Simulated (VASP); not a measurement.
# Mg2GeN3 (P-3m1) in VASP: single point with PBE

Aim: the single point of Mg2GeN3 with PBE.

All numbers are computed with VASP 6.6.1; they aren't measurements. Logs are shortened: lines on timing, memory, paths and dates and some standing lists are left out, and cuts for length are marked.

### Step 1. The cell of the first run

It takes space group P-3m1 (No. 164, trigonal). The conventional cell has a = 3.010 Å, b = 3.010 Å, c = 7.720 Å, α = 90.00°, β = 90.00°, γ = 120.00°. Mg (site symmetry 3m) has 6 N at 2.16 to 2.28 Å and 9 Mg at 3.01 to 3.09 Å and 3 Ge at 3.11 Å within 3.2 Å. Within 2.7 Å of Ge (site symmetry -3m) lie 6 N at 2.06 Å. Within 2.7 Å of N (site symmetry 3m) lie 3 Ge at 2.06 Å and 3 Mg at 2.28 Å. Within 3.1 Å of N (site symmetry -3m) lie 6 Mg at 2.16 Å and 6 N at 3.01 Å.

### Step 2. Single point, PBE

Contents of INCAR:

```
SYSTEM = Mg2GeN3
PREC     = Accurate       ! precision mode
ENCUT    = 600            ! plane-wave cutoff, eV
EDIFF    = 1E-6           ! SCF threshold, eV
ISMEAR   = 0              ! smearing method
SIGMA    = 0.2            ! smearing width, eV
LREAL    = .False.        ! projectors in reciprocal space
LASPH    = .True.         ! aspherical terms in the spheres
NELM     = 120            ! most SCF steps
ALGO     = Normal         ! electronic algorithm
ISIF     = 2              ! what is computed and relaxed
LWAVE    = .False.        ! write WAVECAR
LCHARG   = .False.        ! write CHGCAR
GGA      = PE             ! functional
NBANDS   = 26             ! bands
GGA_COMPAT= .False.
```

Contents of KPOINTS:

```
regular mesh
0
Gamma
  6 6 2
  0 0 0
```

Contents of POSCAR:

```
Mg2GeN3
1.0
    3.0100931239      0.0000000000      0.0000000000
   -1.5050465619      2.6068171130      0.0000000000
    0.0000000000      0.0000000000      7.7196678624
Mg Ge N
2 1 3
Direct
    0.6666666667      0.3333333333      0.3342438677
    0.3333333333      0.6666666667      0.6657561323
    0.0000000000      0.0000000000      0.0000000000
    0.3333333333      0.6666666667      0.1436176302
    0.6666666667      0.3333333333      0.8563823698
    0.0000000000      0.0000000000      0.5000000000
```

Potentials or basis: VASP PAW PBE potentials, release 64 (Mg, Ge_d, N).

Launch:

```console
cat potpaw_PBE.64/Mg/POTCAR potpaw_PBE.64/Ge_d/POTCAR potpaw_PBE.64/N/POTCAR > POTCAR
mpirun -np 1 vasp_std > vasp.out
```

OUTCAR:

```text
SYSTEM = Mg2GeN3
   PREC = Accurate
   ENCUT = 600
   EDIFF = 1E-6
   ISMEAR = 0
   LREAL = .False.
   LASPH = .True.
   NELM = 120
   ISIF = 2
   GGA = PE

 ion  position               nearest neighbor table
   1  0.667  0.333  0.334-   6 2.16   6 2.16   6 2.16   4 2.28   4 2.28   4 2.28   2 3.09   2 3.09
                             2 3.09   3 3.11   3 3.11   3 3.11
   2  0.333  0.667  0.666-   6 2.16   6 2.16   6 2.16   5 2.28   5 2.28   5 2.28   1 3.09   1 3.09
                             1 3.09   3 3.11   3 3.11   3 3.11
   3  0.000  0.000  0.000-   4 2.06   5 2.06   4 2.06   5 2.06   5 2.06   4 2.06   1 3.11   2 3.11
                             2 3.11   1 3.11   2 3.11   1 3.11
   4  0.333  0.667  0.144-   3 2.06   3 2.06   3 2.06   1 2.28   1 2.28   1 2.28
   5  0.667  0.333  0.856-   3 2.06   3 2.06   3 2.06   2 2.28   2 2.28   2 2.28
   6  0.000  0.000  0.500-   1 2.16   2 2.16   2 2.16   1 2.16   1 2.16   2 2.16

  LATTYP: Found a hexagonal cell.
 ALAT       =     3.0100931239
 C/A-ratio  =     2.5645943646

  Lattice vectors:

 A1 = (   3.0100931239,   0.0000000000,   0.0000000000)
 A2 = (  -1.5050465619,   2.6068171130,   0.0000000000)
 A3 = (   0.0000000000,   0.0000000000,   7.7196678624)

Analysis of symmetry for initial positions (statically):
=====================================================================
 Subroutine PRICEL returns:
 Original cell was already a primitive cell.

 Routine SETGRP: Setting up the symmetry group for a
 hexagonal supercell.

 Subroutine GETGRP returns: Found 12 space group operations
 (whereof 12 operations were pure point group operations)
 out of a pool of 24 trial point group operations.

The static configuration has the point symmetry D_3d.

Analysis of symmetry for dynamics (positions and initial velocities):
=====================================================================
 Subroutine PRICEL returns:
 Original cell was already a primitive cell.

 Routine SETGRP: Setting up the symmetry group for a
 hexagonal supercell.

 Subroutine GETGRP returns: Found 12 space group operations
 (whereof 12 operations were pure point group operations)
 out of a pool of 24 trial point group operations.

The dynamic configuration has the point symmetry D_3d.

 Subroutine INISYM returns: Found 12 space group operations
 (whereof 12 operations are pure point group operations),
 and found     1 'primitive' translations

----------------------------------------------------------------------------------------

                                     Primitive cell

  volume of cell :      60.5744

  direct lattice vectors                    reciprocal lattice vectors
     3.010093124  0.000000000  0.000000000     0.332215635  0.191804787  0.000000000
    -1.505046562  2.606817113  0.000000000     0.000000000  0.383609573  0.000000000
     0.000000000  0.000000000  7.719667862     0.000000000  0.000000000  0.129539252

  length of vectors
     3.010093124  3.010093124  7.719667862     0.383609573  0.383609573  0.129539252

  position of ions in fractional coordinates (direct lattice)
     0.666666667  0.333333333  0.334243868
     0.333333333  0.666666667  0.665756132
     0.000000000  0.000000000  0.000000000
     0.333333333  0.666666667  0.143617630
     0.666666667  0.333333333  0.856382370
     0.000000000  0.000000000  0.500000000

  ion indices of the primitive-cell ions
   primitive index   ion index
                 1           1
                 2           2
                 3           3
                 4           4
                 5           5
                 6           6

----------------------------------------------------------------------------------------

 KPOINTS: regular mesh

Automatic generation of k-mesh.
 Grid dimensions read from file:
 generate k-points for:    6    6    2

 Generating k-lattice:

  Cartesian coordinates                     Fractional coordinates (reciprocal lattice)
     0.055369273  0.031967464  0.000000000     0.166666667  0.000000000  0.000000000
     0.000000000  0.063934929  0.000000000     0.000000000  0.166666667  0.000000000
     0.000000000  0.000000000  0.064769626     0.000000000  0.000000000  0.500000000

  Length of vectors
     0.063934929  0.063934929  0.064769626

  Shift w.r.t. Gamma in fractional coordinates (k-lattice)
     0.000000000  0.000000000  0.000000000

 Subroutine IBZKPT returns following result:
 ===========================================

 Found     14 irreducible k-points:

 Following reciprocal coordinates:
            Coordinates               Weight
  0.000000  0.000000  0.000000      1.000000
  0.166667  0.000000  0.000000      6.000000
  0.333333  0.000000  0.000000      6.000000
  0.500000  0.000000  0.000000      3.000000
  0.166667  0.166667  0.000000      6.000000
  0.333333  0.166667  0.000000     12.000000
  0.333333  0.333333  0.000000      2.000000
  0.000000  0.000000  0.500000      1.000000
  0.166667  0.000000  0.500000      6.000000
  0.333333  0.000000  0.500000      6.000000
  0.500000  0.000000  0.500000      3.000000
  0.166667  0.166667  0.500000      6.000000
  0.333333  0.166667  0.500000     12.000000
  0.333333  0.333333  0.500000      2.000000
   k-points           NKPTS =     14   k-points in BZ     NKDIM =     14   number of bands    NBANDS=     26
   number of dos      NEDOS =    301   number of ions     NIONS =      6
   total plane-waves  NPLWV =  36864
   dimension x,y,z NGX =    24 NGY =   24 NGZ =   64
   dimension x,y,z NGXF=    48 NGYF=   48 NGZF=  128
   ions per type =               2   1   3
   NGX,Y,Z   is equivalent  to a cutoff of  13.26, 13.26, 13.78 a.u.
   NGXF,Y,Z  is equivalent  to a cutoff of  26.51, 26.51, 27.57 a.u.
 SYSTEM =  Mg2GeN3
   PREC   = accura    normal or accurate (medium, high low for compatibility)
   ISTART =      0    job   : 0-new  1-cont  2-samecut
   ICHARG =      2    charge: 1-file 2-atom 10-const
   ISPIN  =      1    spin polarized calculation?
   LNONCOLLINEAR =      F non collinear calculations
   LSORBIT =      F    spin-orbit coupling
   LASPH  =      T    aspherical Exc in radial PAW
   ENCUT  =  600.0 eV  44.10 Ry    6.64 a.u.   6.01  6.01 15.42*2*pi/ulx,y,z
   NELM   =    120;   NELMIN=  2; NELMDL= -5     # of ELM steps
   EDIFF  = 0.1E-05   stopping-criterion for ELM
   LREAL  =      F    real-space projection
   EDIFFG = 0.1E-04   stopping-criterion for IOM
   NSW    =      0    number of steps for IOM
   IBRION =     -1    ionic relax: 0-MD 1-quasi-New 2-CG
   NFREE  =      0    steps in history (QN), initial steepest desc. (CG)
   ISIF   =      2    stress and relaxation
   ISYM   =      2    0-nonsym 1-usesym 2-fastsym
   POTIM  = 0.5000    time-step for ionic-motion
   TEBEG  =    0.0;   TEEND  =   0.0 temperature during run
   PSTRESS=    0.0 pullay stress
   NELECT =      33.0000    total number of electrons
   NUPDOWN=      -1.0000    fix difference up-down
   EMIN   =  10.00;   EMAX   =-10.00  energy-range for DOS
   EFERMI =   0.00;   METHOD = LEGACY
   ISMEAR =     0;   SIGMA  =   0.20  broadening in eV -4-tet -1-fermi 0-gaus
   EFERMI_NEDOS =   21; number of points for ismear=-14 and -15
   IALGO  =     38    algorithm
   IMIX   =      4    mixing-type and parameters
     AMIX     =   0.40;   BMIX     =  1.00
     AMIX_MAG =   1.60;   BMIX_MAG =  1.00
  volume/ion in A,a.u.               =      10.10        68.13
  Fermi-wavevector in a.u.,A,eV,Ry     =   1.337057  2.526671 24.323410  1.787720
  Thomas-Fermi vector in A             =   2.465635
   LORBIT       =      0    0 simple, 1 ext, 2 COOP (PROOUT), +10 PAW based schemes
   GGA     = PE    functional components
   LHFCALC =     F    Hartree Fock is set to
   AEXX    =    0.0000 exact exchange contribution
   IVDW    =     0    specifies the selected vdW correction
   LEPSILON=     F    determine dielectric tensor
   LRPA    =     F    only Hartree local field effects (RPA)
 non-spin polarized calculation
 Gauss-broadening in eV      SIGMA  =   0.20
  energy-cutoff  :      600.00
  volume of cell :       60.57
 maximum number of plane-waves:      2040
   NGX = 13   NGY = 13   NGZ = 31

 number of electron      33.0000012 magnetization

 Free energy of the ion-electron system (eV)
  ---------------------------------------------------
  ext. energy  EPLUGINS =         0.00000000
  ---------------------------------------------------
  free energy    TOTEN  =       -34.13923679 eV

  energy without entropy =      -34.07979556  energy(sigma->0) =      -34.10951618

 E-fermi :   5.3345     XC(G=0): -11.5474

 val. band max:        5.2428472139   @ k =   0.5000   0.0000   0.5000
 cond. band min:       5.3429366156   @ k =   0.1667   0.0000   0.0000
 fundamental gap:      0.1000894017
 Fermi energy:         5.3345220136

 k-point     1 :       0.0000    0.0000    0.0000
  band No.  band energies     occupation
      1     -18.6592      2.00000
      2     -18.6592      2.00000
      3     -18.6579      2.00000
      4     -18.5946      2.00000
      5     -18.5946      2.00000
      6     -11.6138      2.00000
[... 18 lines left out ...]
     25      18.9639      0.00000
     26      19.2231      0.00000

 k-point     2 :       0.1667    0.0000    0.0000
  band No.  band energies     occupation
      1     -18.6828      2.00000
      2     -18.6393      2.00000
      3     -18.6391      2.00000
      4     -18.6099      2.00000
      5     -18.5945      2.00000
      6     -11.1431      2.00000
[... 18 lines left out ...]
     25      16.7968      0.00000
     26      17.5212      0.00000

 k-point     3 :       0.3333    0.0000    0.0000
  band No.  band energies     occupation
      1     -18.7368      2.00000
      2     -18.6422      2.00000
      3     -18.6232      2.00000
      4     -18.5948      2.00000
      5     -18.5696      2.00000
      6      -9.8213      2.00000
[... 282 lines left out ...]
 k-point    13 :       0.3333    0.1667    0.5000
  band No.  band energies     occupation
      1     -18.7353      2.00000
      2     -18.6451      2.00000
      3     -18.6354      2.00000
      4     -18.5907      2.00000
      5     -18.5623      2.00000
      6      -8.7065      2.00000
[... 18 lines left out ...]
     25      16.4219      0.00000
     26      16.8779      0.00000

 k-point    14 :       0.3333    0.3333    0.5000
  band No.  band energies     occupation
      1     -18.6922      2.00000
      2     -18.6922      2.00000
      3     -18.5999      2.00000
      4     -18.5999      2.00000
      5     -18.5870      2.00000
      6      -7.6089      2.00000
[... 18 lines left out ...]
     25      16.0900      0.00000
     26      16.9352      0.00000

------------------------ aborting loop because EDIFF is reached ----------------------------------------

  FORCE on cell =-STRESS in cart. coord.  units (eV):
  Direction    XX          YY          ZZ          XY          YZ          ZX
  --------------------------------------------------------------------------------------
  -------------------------------------------------------------------------------------
  Total       -0.2859813     -0.2859813     -0.3531931     -0.0000000      0.0000000      0.0000000
  in kB       -7.5641335     -7.5641335     -9.3418669     -0.0000000      0.0000000      0.0000000
  external PRESSURE =      -8.1567113 kB  Pullay stress =       0.0000000 kB

 VOLUME and BASIS-vectors are now :
 -----------------------------------------------------------------------------
  energy-cutoff  :      600.00
  volume of cell :       60.57
      direct lattice vectors                 reciprocal lattice vectors
     3.010093124  0.000000000  0.000000000     0.332215635  0.191804787  0.000000000
    -1.505046562  2.606817113  0.000000000     0.000000000  0.383609573  0.000000000
     0.000000000  0.000000000  7.719667862     0.000000000  0.000000000  0.129539252

 POSITION                                       TOTAL-FORCE (eV/Angst)
 -----------------------------------------------------------------------------------
      1.50505      0.86894      2.58025         0.000000     -0.000000      0.000687
     -0.00000      1.73788      5.13942        -0.000000      0.000000     -0.000687
      0.00000      0.00000      0.00000         0.000000      0.000000      0.000000
     -0.00000      1.73788      1.10868        -0.000000     -0.000000      0.028966
      1.50505      0.86894      6.61099         0.000000      0.000000     -0.028966
      0.00000      0.00000      3.85983         0.000000      0.000000      0.000000
 -----------------------------------------------------------------------------------
    total drift:                                0.000000      0.000000     -0.000000

  FREE ENERGIE OF THE ION-ELECTRON SYSTEM (eV)
  ---------------------------------------------------
  free  energy   TOTEN  =       -34.1392367912 eV

  energy  without entropy=      -34.0797955639  energy(sigma->0) =      -34.10951618
```

Wall time 30 s (1 thread of Intel Xeon 8481C, shared host); peak memory 0.19 GiB.

What came out:

* Free energy: -34.1392 eV
* Pressure: -0.8 GPa
* Largest force: 0.029 eV/Å
* Band gap on the k mesh: zero (an odd number of electrons rules out a gap without spin polarisation)

Forces in eV/Å, atoms in the order of the input:
```
Mg   0.000  0.000  0.001
Mg   0.000  0.000 -0.001
Ge   0.000  0.000  0.000
N    0.000  0.000  0.029
N    0.000  0.000 -0.029
N    0.000  0.000  0.000
```

Caveat: the k points lie up to 0.41 Å⁻¹ apart, too coarse for converged energies and pressures of a metal; an odd number of electrons without spin polarisation forces a metal; a magnetic or distorted state may lie lower.

The gap in the log of VASP goes by the Fermi energy; the results here count the filled bands.